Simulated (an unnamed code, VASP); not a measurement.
**One calculation of MgSe, two programs**

Contents of INCAR:

```
SYSTEM = MgSe
PREC     = Accurate       ! precision mode
ENCUT    = 600            ! plane-wave cutoff, eV
EDIFF    = 1E-6           ! SCF threshold, eV
ISMEAR   = -1             ! smearing method
SIGMA    = 0.01           ! smearing width, eV
LREAL    = .False.        ! projectors in reciprocal space
LASPH    = .True.         ! aspherical terms in the spheres
NELM     = 120            ! most SCF steps
ALGO     = Normal         ! electronic algorithm
ISIF     = 2              ! what is computed and relaxed
LWAVE    = .False.        ! write WAVECAR
LCHARG   = .False.        ! write CHGCAR
GGA      = PS             ! functional
NBANDS   = 16             ! bands
GGA_COMPAT= .False.
```

KPOINTS

```
Automatic mesh
0
Gamma
  7 7 4
  0 0 0
```

POSCAR

```
MgSe
1.0
    4.1931343649      0.0000000000      0.0000000000
   -2.0965671825      3.6313608815      0.0000000000
    0.0000000000      0.0000000000      6.7709666674
Mg Se
2 2
Direct
    0.6666666667      0.3333333333      0.4983122400
    0.3333333333      0.6666666667      0.9983122400
    0.6666666667      0.3333333333      0.8766877600
    0.3333333333      0.6666666667      0.3766877600
```

Input for the unnamed code:

```yaml
crystal:
  lattice:
    - [4.1931343649, 0.0, 0.0]
    - [-2.0965671825, 3.6313608815, 0.0]
    - [0.0, 0.0, 6.7709666674]
  atoms:
    - { symbol: Mg, position: [0.6666666667, 0.3333333333, 0.49831224] }
    - { symbol: Mg, position: [0.3333333333, 0.6666666667, 0.99831224] }
    - { symbol: Se, position: [0.6666666667, 0.3333333333, 0.87668776] }
    - { symbol: Se, position: [0.3333333333, 0.6666666667, 0.37668776] }
kpoints:
  mp_grid: { grid: [7, 7, 4] }
  band_path:
    path:
      - [0.0, 0.0, 0.0]
      - [0.5, 0.0, 0.0]
      - [0.3333333333, 0.3333333333, 0.0]
      - [0.0, 0.0, 0.0]
      - [0.0, 0.0, 0.5]
      - [0.5, 0.0, 0.5]
      - [0.3333333333, 0.3333333333, 0.5]
      - [0.0, 0.0, 0.5]
      - [0.5, 0.0, 0.5]
    npoints: 5
scf:
  occupations: { method: fermi_dirac, width: 0.01 }
hamiltonian:
  xc: pbesol
  pseudopotentials: { kind: all_electron, lapw: { basis_error: 0.0005 } }
output:
  forces: true
  stress: true
  eigenvalues: true
```

Change from the starting cell: volume scaled by 0.98.

Alike in both runs: task single point; functional PBEsol; k mesh 7 × 7 × 4; occupations fermi-dirac, width 0.01 eV; no spin polarisation.

```csv
,VASP,unnamed code
version,VASP 6.6.1,unnamed code
potentials or method,"VASP PAW PBE potentials, release 64 (Mg, Se), cutoff 600 eV","all-electron LAPW, scalar-relativistic"
```

VASP gave:

- gap on the k mesh at the Fermi level (eV): 2.61
- pressure (GPa): 0.7
- traceless stress, the component that is largest in VASP (GPa): -0.06
- rms of the force components (eV/Å): 0.008

Estimate the unnamed code's values.

gap on the k mesh at the Fermi level (eV): 2.60; pressure (GPa): 0.7; traceless stress, the component that is largest in VASP (GPa): -0.06; rms of the force components (eV/Å): 0.008.

VASP's potentials were made for PBE, not for PBEsol. Atom by atom the forces differ by 0.000 eV/Å (rms over components). The unnamed code ran all-electron here, and VASP with PAW potentials.

Run times:

|  | unnamed code | VASP |
| --- | --- | --- |
| wall time | 59 s | not given |
| run on | 1 thread | 1 core |
| processor | Arm Neoverse V1 | Intel Xeon Platinum 8488C (Sapphire Rapids) |
| launch command | `dft run input.yaml --threads 1 --pin off --max-ram 6144MiB --backend cpu --events-out ev --progress --plain --runs-dir out` | `mpirun -np 1 vasp_std > vasp.out` |

Each run was timed once on a host shared with other jobs, which can slow it. A time includes anything else that the run computed. The unnamed code was a development build.
